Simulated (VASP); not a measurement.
Input of a VASP 6.6.1 run:

The input INCAR:

```
SYSTEM = Co
PREC = Accurate
ENCUT = 600
EDIFF = 1E-6
ISMEAR = -1
SIGMA = 0.1
LREAL = .False.
LASPH = .True.
NELM = 120
ALGO = Normal
ISIF = 2
LWAVE = .False.
LCHARG = .True.
GGA = PS
LELF = .True.
LVHAR = .True.
NBANDS = 16
GGA_COMPAT = .False.
```

File KPOINTS:

```
Automatic mesh
0
Gamma
  13 13 13
  0 0 0
```

POSCAR

```
Co
1.0
    0.0000000000      2.3232832453      2.3232832453
    2.3232832453      0.0000000000      2.3232832453
    2.3232832453      2.3232832453      0.0000000000
Co
2
Direct
    0.1250000000      0.1250000000      0.1250000000
    0.8750000000      0.8750000000      0.8750000000
```

Potentials or basis: VASP PAW PBE potentials, release 64 (Co).

Command:

```console
$ cat potpaw_PBE.64/Co/POTCAR > POTCAR
$ mpirun -np 1 vasp_std > vasp.out
```

Question: Predict the pressure.

Answer: 22.2 GPa.

Question: Estimate the band gap on the k mesh.

Answer: Zero (bands 9 and 10 overlap by 1.06 eV).

Caveat: the cell stands under pressure; the PAW data sets were made with another functional, which shifts forces and pressure a little; the run has no spin polarisation. Spin polarisation is off, so any magnetic state and its effect on volume and gap are missing.

Timing: the PBEsol single point behind this (2 atoms in its input) took 24 s of wall time on one MPI rank of AMD EPYC 9R45 (Zen 5). The host was shared with other jobs.
